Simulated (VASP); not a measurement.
Wanted: the native input for a VASP 6.6.1 run.

```yaml
Task: single point
Functional: PBE
Potentials_or_basis: VASP PAW PBE potentials, release 64 (Mo_sv, S)
Cutoff: 500 eV
k_mesh: 8 × 8 × 2
Occupations: methfessel-paxton, width 0.131 eV
Spin: no spin polarisation
Dipole_correction: no
Further_INCAR_settings: ALGO = Normal; EDIFF = 1e-06; NBANDS = 35
```

The structure of MoS2 lies in POSCAR:

```
MoS2
1.0
    3.1261704254      0.0000000000      0.0000000000
   -1.5630852127      2.7073385613      0.0000000000
    0.0000000000      0.0000000000     12.1574390416
Mo S
2 4
Direct
    0.3333333333      0.6666666667      0.2500000000
    0.6666666667      0.3333333333      0.7500000000
    0.3333333333      0.6666666667      0.6230000000
    0.6666666667      0.3333333333      0.1230000000
    0.3333333333      0.6666666667      0.8770000000
    0.6666666667      0.3333333333      0.3770000000
```

The input as run:

INCAR

```
PREC = Accurate
ENCUT = 500
EDIFF = 1E-6
ISMEAR = 1
SIGMA = 0.131
LREAL = F
LASPH = T
NELM = 120
ALGO = Normal
ISIF = 2
LWAVE = F
LCHARG = F
GGA = PE
NBANDS = 35
GGA_COMPAT = F
```

KPOINTS

```
Automatic mesh
0
Gamma
  8 8 2
```

Potentials or basis: VASP PAW PBE potentials, release 64 (Mo_sv, S).

Run with:

```bash
$ cat potpaw_PBE.64/Mo_sv/POTCAR potpaw_PBE.64/S/POTCAR > POTCAR
$ mpirun -np 1 vasp_std > vasp.out
```

It gave:

```
Pressure               : 8.6 GPa
Largest force          : 0.605 eV/Å
Band gap on the k mesh : 0.96 eV (least direct gap 2.04 eV)
```

Caveat: the cell stands under pressure; this functional lacks dispersion, which binds layers or chains, so the pressure and a relaxed spacing across them are unreliable.

It took 2.2 min on 1 thread of Intel Xeon 8481C, on a shared host, peak memory 0.23 GiB.
